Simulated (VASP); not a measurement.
# W (P6_3/mmc) in VASP: single point with PBE+D3(BJ)

Aim: the single point of W with PBE+D3(BJ).

All numbers are computed with VASP 6.6.1; they aren't measurements. Logs are shortened: lines on timing, memory, paths and dates and some standing lists are left out, and cuts for length are marked.

### 1 The cell of the first run

It takes space group P6_3/mmc (No. 194, hexagonal). The conventional cell has a = 2.758 Å, b = 2.758 Å, c = 4.899 Å, α = 90.00°, β = 90.00°, γ = 120.00°. Within 3.6 Å of W (site symmetry -6m2) lie 12 W at 2.76 to 2.92 Å.

This isn't the form of W at room conditions, which is bcc.

### 2 Single point, PBE+D3(BJ)

Input file INCAR:

```
SYSTEM = W
PREC = Accurate
ENCUT = 500
EDIFF = 1E-6
ISMEAR = 0
SIGMA = 0.1
LREAL = .False.
LASPH = .True.
NELM = 120
ALGO = Normal
ISIF = 2
LWAVE = .False.
LCHARG = .True.
GGA = PE
IVDW = 12
LELF = .True.
LVHAR = .True.
NBANDS = 21
GGA_COMPAT = .False.
```

Input file KPOINTS:

```
regular mesh
0
Gamma
  18 18 10
  0 0 0
```

Input file POSCAR:

```
W
1.0
    2.7576786231      0.0000000000      0.0000000000
   -1.3788393115      2.3882197431      0.0000000000
    0.0000000000      0.0000000000      4.8992891287
W
2
Direct
    0.3333333333      0.6666666667      0.2500000000
    0.6666666667      0.3333333333      0.7500000000
```

Potentials or basis: VASP PAW PBE potentials, release 64 (W_sv).

On the command line:

```console
cat potpaw_PBE.64/W_sv/POTCAR > POTCAR
mpirun -np 1 vasp_std > vasp.out
```

OUTCAR:

```text
SYSTEM = W
   PREC = Accurate
   ENCUT = 500
   EDIFF = 1E-6
   ISMEAR = 0
   LREAL = .False.
   LASPH = .True.
   NELM = 120
   ISIF = 2
   GGA = PE
   IVDW = 12
 IVDW          = 12

 ion  position               nearest neighbor table
   1  0.333  0.667  0.250-   2 2.92   2 2.92   2 2.92   2 2.92   2 2.92   2 2.92
   2  0.667  0.333  0.750-   1 2.92   1 2.92   1 2.92   1 2.92   1 2.92   1 2.92

  LATTYP: Found a hexagonal cell.
 ALAT       =     2.7576786231
 C/A-ratio  =     1.7765990162

  Lattice vectors:

 A1 = (   2.7576786231,   0.0000000000,   0.0000000000)
 A2 = (  -1.3788393115,   2.3882197431,   0.0000000000)
 A3 = (   0.0000000000,   0.0000000000,   4.8992891287)

Analysis of symmetry for initial positions (statically):
=====================================================================
 Subroutine PRICEL returns:
 Original cell was already a primitive cell.

 Routine SETGRP: Setting up the symmetry group for a
 hexagonal supercell.

 Subroutine GETGRP returns: Found 24 space group operations
 (whereof 12 operations were pure point group operations)
 out of a pool of 24 trial point group operations.

The static configuration has the point symmetry D_3d.
 The point group associated with its full space group is D_6h.

Analysis of symmetry for dynamics (positions and initial velocities):
=====================================================================
 Subroutine PRICEL returns:
 Original cell was already a primitive cell.

 Routine SETGRP: Setting up the symmetry group for a
 hexagonal supercell.

 Subroutine GETGRP returns: Found 24 space group operations
 (whereof 12 operations were pure point group operations)
 out of a pool of 24 trial point group operations.

The dynamic configuration has the point symmetry D_3d.
 The point group associated with its full space group is D_6h.

 Subroutine INISYM returns: Found 24 space group operations
 (whereof 12 operations are pure point group operations),
 and found     1 'primitive' translations

----------------------------------------------------------------------------------------

                                     Primitive cell

[... 82 lines left out ...]
   ISTART =      0    job   : 0-new  1-cont  2-samecut
   ICHARG =      2    charge: 1-file 2-atom 10-const
   ISPIN  =      1    spin polarized calculation?
   LNONCOLLINEAR =      F non collinear calculations
   LSORBIT =      F    spin-orbit coupling
   LASPH  =      T    aspherical Exc in radial PAW
   ENCUT  =  500.0 eV  36.75 Ry    6.06 a.u.   5.03  5.03  8.93*2*pi/ulx,y,z
   NELM   =    120;   NELMIN=  2; NELMDL= -5     # of ELM steps
   EDIFF  = 0.1E-05   stopping-criterion for ELM
   LREAL  =      F    real-space projection
   EDIFFG = 0.1E-04   stopping-criterion for IOM
   NSW    =      0    number of steps for IOM
   IBRION =     -1    ionic relax: 0-MD 1-quasi-New 2-CG
   NFREE  =      0    steps in history (QN), initial steepest desc. (CG)
   ISIF   =      2    stress and relaxation
   ISYM   =      2    0-nonsym 1-usesym 2-fastsym
   POTIM  = 0.5000    time-step for ionic-motion
   TEBEG  =    0.0;   TEEND  =   0.0 temperature during run
   PSTRESS=    0.0 pullay stress
   NELECT =      28.0000    total number of electrons
   NUPDOWN=      -1.0000    fix difference up-down
   EMIN   =  10.00;   EMAX   =-10.00  energy-range for DOS
   EFERMI =   0.00;   METHOD = LEGACY
   ISMEAR =     0;   SIGMA  =   0.10  broadening in eV -4-tet -1-fermi 0-gaus
   EFERMI_NEDOS =   21; number of points for ismear=-14 and -15
   IALGO  =     38    algorithm
   IMIX   =      4    mixing-type and parameters
     AMIX     =   0.40;   BMIX     =  1.00
     AMIX_MAG =   1.60;   BMIX_MAG =  1.00
  volume/ion in A,a.u.               =      16.13       108.87
  Fermi-wavevector in a.u.,A,eV,Ry     =   1.561507  2.950820 33.175127  2.438303
  Thomas-Fermi vector in A             =   2.664562
   LORBIT       =      0    0 simple, 1 ext, 2 COOP (PROOUT), +10 PAW based schemes
   GGA     = PE    functional components
   LHFCALC =     F    Hartree Fock is set to
   AEXX    =    0.0000 exact exchange contribution
   IVDW    =    12    specifies the selected vdW correction
   LEPSILON=     F    determine dielectric tensor
   LRPA    =     F    only Hartree local field effects (RPA)
 non-spin polarized calculation
 Gauss-broadening in eV      SIGMA  =   0.10
  energy-cutoff  :      500.00
  volume of cell :       32.27
 maximum number of plane-waves:       840
 NGX is ok and might be reduce to    20

 number of electron      28.0000006 magnetization

 Free energy of the ion-electron system (eV)
  ---------------------------------------------------
  ext. energy  EPLUGINS =         0.00000000
  ---------------------------------------------------
  free energy    TOTEN  =       -24.89225129 eV

  energy without entropy =      -24.88083382  energy(sigma->0) =      -24.88654255

 E-fermi :  10.8179     XC(G=0): -13.5235

 val. band max:       10.8144082098   @ k =   0.3889   0.1667   0.3000
 cond. band min:      10.8206051797   @ k =   0.0000   0.0000   0.2000
 fundamental gap:      0.0061969699
 Fermi energy:        10.8179084593

 k-point     1 :       0.0000    0.0000    0.0000
  band No.  band energies     occupation
      1     -62.9167      2.00000
      2     -62.8383      2.00000
      3     -27.6805      2.00000
      4     -26.7015      2.00000
      5     -26.5172      2.00000
      6     -26.5172      2.00000
[... 565 lines left out ...]
     20      20.0882      0.00000
     21      20.9814      0.00000

 [... further k-points ...]

------------------------ aborting loop because EDIFF is reached ----------------------------------------

 Edisp (eV)   -1.36516

 E8    (eV) :    -0.6996

  FORCE on cell =-STRESS in cart. coord.  units (eV):
  Direction    XX          YY          ZZ          XY          YZ          ZX
  --------------------------------------------------------------------------------------
  -------------------------------------------------------------------------------------
  Total       0.10806     0.10806     0.06562     0.00000     0.00000     0.00000
  in kB       5.36582     5.36582     3.25842     0.00000     0.00000     0.00000
  external pressure =        4.66 kB  Pullay stress =        0.00 kB

 VOLUME and BASIS-vectors are now :
 -----------------------------------------------------------------------------
  energy-cutoff  :      500.00
  volume of cell :       32.27
      direct lattice vectors                 reciprocal lattice vectors
     2.757678623  0.000000000  0.000000000     0.362623836  0.209360969  0.000000000
    -1.378839311  2.388219743  0.000000000     0.000000000  0.418721938  0.000000000
     0.000000000  0.000000000  4.899289129     0.000000000  0.000000000  0.204111244

 POSITION                                       TOTAL-FORCE (eV/Angst)
 -----------------------------------------------------------------------------------
     -0.00000      1.59215      1.22482        -0.000000      0.000000      0.000000
      1.37884      0.79607      3.67447         0.000000     -0.000000      0.000000
 -----------------------------------------------------------------------------------
    total drift:                               -0.000000      0.000000     -0.000000

  FREE ENERGIE OF THE ION-ELECTRON SYSTEM (eV)
  ---------------------------------------------------
  free  energy   TOTEN  =       -26.2574093952 eV

  energy  without entropy=      -26.2459919246  energy(sigma->0) =      -26.25170066
```

OSZICAR:

```text
N       E                     dE             d eps       ncg     rms          rms(c)
DAV:   1     0.289069429555E+03    0.28907E+03   -0.16814E+04  9356   0.153E+03
DAV:   2    -0.168047125055E+02   -0.30587E+03   -0.29841E+03 10086   0.460E+02
DAV:   3    -0.259898188474E+02   -0.91851E+01   -0.90055E+01 10629   0.806E+01
DAV:   4    -0.260786868091E+02   -0.88868E-01   -0.88789E-01  9994   0.836E+00
DAV:   5    -0.260796019465E+02   -0.91514E-03   -0.91512E-03 10504   0.869E-01    0.281E+01
DAV:   6    -0.251444719991E+02    0.93513E+00   -0.11384E+00 10098   0.103E+01    0.113E+01
DAV:   7    -0.249007089488E+02    0.24376E+00   -0.61453E-01 10467   0.695E+00    0.690E-01
DAV:   8    -0.248923484841E+02    0.83605E-02   -0.12334E-02  9504   0.111E+00    0.114E-01
DAV:   9    -0.248922490519E+02    0.99432E-04   -0.35652E-04 11727   0.164E-01    0.591E-02
DAV:  10    -0.248922512484E+02   -0.21966E-05   -0.25965E-05  9841   0.472E-02    0.627E-03
DAV:  11    -0.248922512880E+02   -0.39560E-07   -0.33921E-06  8874   0.167E-02
   1 F= -.26257409E+02 E0= -.26251701E+02  d E =-.114175E-01
```

Run time: 78 s. Hardware: 1 thread of Intel Xeon 8481C, shared host; peak memory 0.24 GiB.

Results:

```
Free energy                : -26.2574 eV
Pressure                   : 0.5 GPa
Band gap on the k mesh     : zero (bands 14 and 15 overlap by 1.74 eV)
Dispersion energy per atom : -0.683 eV
```

Stress tensor (GPa, compression positive):
```
0.54 0.00 0.00
0.00 0.54 0.00
0.00 0.00 0.33
```

Levels at points of the mesh, in eV from the Fermi level:
```tsv
k point	band 11	band 12	band 13	band 14	band 15	band 16	band 17	band 18
(0.00, 0.00, 0.00)	-1.70	-0.45	-0.45	-0.23	0.15	0.15	2.03	2.03
(0.50, 0.00, 0.00)	-4.54	-1.28	-0.90	-0.36	-0.20	4.81	5.80	6.12
(0.00, 0.00, 0.50)	-2.16	-2.16	-0.41	-0.41	-0.41	-0.41	3.60	3.60
(0.50, 0.00, 0.50)	-3.52	-3.52	1.31	1.31	1.71	1.71	5.15	5.15
```

Caveat: spin-orbit coupling is left out, which moves the levels of the heavy elements.
